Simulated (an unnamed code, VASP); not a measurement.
# Two plane-wave programs on BaCaS2

POSCAR

```
BaCaS2
1.0
    2.1373611144      1.2340060148      7.0418321899
   -2.1373611144      1.2340060148      7.0418321899
    0.0000000000     -2.4680120295      7.0418321899
Ca Ba S
1 1 2
Direct
    1.0000000000      0.0000000000      0.0000000000
    0.5000000000      0.5000000000      0.5000000000
    0.2590901373      0.2590901373      0.2590901373
    0.7409098627      0.7409098627      0.7409098627
```

The input INCAR.step1:

```
SYSTEM = BaCaS2
  ALGO = Normal
  EDIFF = 1E-4
  ENCUT = 520
  GGA = PE
  ISMEAR = 0
  LASPH = .TRUE.
  LCHARG = .FALSE.
  LREAL = .FALSE.
  LWAVE = .TRUE.
  NBANDS = 24
  NELM = 80
  PREC = Accurate
  SIGMA = 0.01
```

The input INCAR.step2:

```
SYSTEM = BaCaS2
  ALGO = Normal
  EDIFF = 1E-6
  ENCUT = 520
  ISIF = 2
  ISMEAR = 0
  ISTART = 1
  LASPH = .TRUE.
  LCHARG = .FALSE.
  LMIXTAU = .TRUE.
  LREAL = .FALSE.
  LWAVE = .FALSE.
  METAGGA = R2SCAN
  NBANDS = 24
  NELM = 80
  PREC = Accurate
  SIGMA = 0.01
```

KPOINTS

```
k-points
0
G
  6 6 6
  0 0 0
```

Input for the unnamed code:

```yaml
crystal:
  lattice:
    - [2.1373611144, 1.2340060148, 7.0418321899]
    - [-2.1373611144, 1.2340060148, 7.0418321899]
    - [0.0, -2.4680120295, 7.0418321899]
  atoms:
    - { symbol: Ca, position: [1.0, 0.0, 0.0] }
    - { symbol: Ba, position: [0.5, 0.5, 0.5] }
    - { symbol: S, position: [0.2590901373, 0.2590901373, 0.2590901373] }
    - { symbol: S, position: [0.7409098627, 0.7409098627, 0.7409098627] }
kpoints:
  mp_grid: { grid: [6, 6, 6] }
hamiltonian:
  xc: r2scan
scf:
  occupations: { method: fixed }
output:
  optics:
    e_range: [0, 14]
    de: 0.05
    sigma: 0.1
    bands: { spectra_wanted_up_to: 14 }
  write_density: true
  write_potential: true
  elf: true
  volumetric_format: npy
```

Alike in both runs: task single point; functional r2SCAN; k mesh 6 × 6 × 6; no spin polarisation.

|  | VASP | unnamed code |
| --- | --- | --- |
| version | VASP 6.6.1 | unnamed code |
| potentials or method | VASP PAW PBE potentials, release 64 (Ca_sv, Ba_sv, S) | plane waves, PAW |
| plane-wave cutoff (eV) | 520 | 500 |
| occupations | gaussian, width 0.01 eV | fixed |
| valence electrons in the cell | 32 | 32 |

The unnamed code gave:

- gap on the k mesh at the Fermi level (eV): 2.49

Q: Estimate VASP's values.

A: gap on the k mesh at the Fermi level (eV): 2.43.

VASP's potentials were made for PBE, not for r2SCAN.

Spin-orbit coupling is off throughout.

Cost of the runs:

- unnamed code: 24 s of wall time on 4 threads of an Intel Xeon 6975P-C (Granite Rapids), started by `dft run input.yaml --threads 4 --pin off --max-ram 3686MiB --backend cpu --events-out ev --progress --plain --runs-dir out`.

Each time is that of a single run on a host shared with other jobs, which can slow it. A run may also have computed things that aren't shown. The unnamed code was a development build. These times show the scale of the cost.
